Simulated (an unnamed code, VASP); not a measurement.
# One calculation of Co, two programs

```
Co
1.0
     4.01873    0.00000    0.00000
    -2.00936    3.48032    0.00000
     0.00000    0.00000    2.47971
Co
3
Direct
  0.00000 0.00000 0.00000
  0.33333 0.66667 0.50000
  0.66667 0.33333 0.50000
```

Alike in both runs: task single point; functional BLYP; k mesh 12 × 12 × 17; occupations fermi-dirac, width 0.05 eV; collinear spin.

|  | VASP | unnamed code |
| --- | --- | --- |
| version | VASP 6.6.1 | unnamed code |
| potentials or method | VASP PAW PBE potentials, release 64 (Co) | plane waves (420 eV) with PAW, scalar-relativistic |
| plane-wave cutoff (eV) | 520 | 420 |
| valence electrons in the cell | 27 | 51 |

The unnamed code gave:

| Quantity | Value |
| --- | --- |
| net moment per atom (μB) | 1.66 |
| size of the moment on the site where the two differ most (μB) | 1.69 |

Q: Estimate VASP's values.

A: net moment per atom (μB): 1.65; size of the moment on the site where the two differ most (μB): 1.64.

VASP's potentials were made for PBE, not for BLYP. Site moments also hang on the region over which each program counts them. VASP's potentials hold 27 valence electrons a cell and the unnamed code's 51, so a difference there can come from the potentials and not from the codes.
